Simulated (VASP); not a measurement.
Crystal: SnO.

```
Sn O
1.0
     3.79860    0.00000    0.00000
     0.00000    3.79860    0.00000
     0.00000    0.00000    4.84080
Sn O
2 2
Cartesian
  1.8993 0.0000 1.1468
  0.0000 1.8993 3.6940
  0.0000 0.0000 0.0000
  1.8993 1.8993 0.0000
```

Base run:

```yaml
Program: VASP 6.6.1
Functional: PBE
Potentials_or_basis: VASP PAW PBE potentials, release 64 (Sn_d, O)
Cutoff: 600 eV
k_mesh: 6 × 6 × 5
Occupations: gaussian, width 0.01 eV
Spin: no spin polarisation
```

Its results: band gap on the k mesh 0.07 eV (least direct gap 1.98 eV); pressure 5.0 GPa; largest force 0.579 eV/Å.

Problem. The run is repeated on the same cell with these changes: k mesh from 6 × 6 × 5 to 3 × 3 × 2. What comes out?

Solution. Band gap on the k mesh 1.06 eV (least direct gap 2.09 eV); pressure 4.9 GPa; largest force 0.626 eV/Å.

Caveats: some runs use coarse meshes; spin-orbit coupling is left out, which moves the levels of the heavy elements; the cell stands under pressure (at least some runs); semilocal functionals underestimate gaps, and a narrow one can read as zero (at least some runs).

A k mesh can miss the band edges.

Of two timed runs behind this (PBE single point; inputs of 4 atoms), the shorter needed 11 s of wall time and the longer 36 s, on one MPI rank of Intel Xeon 8481C. Launch command: `mpirun -np 1 vasp_std > vasp.out`. The hosts were shared with other jobs, which can slow a run.
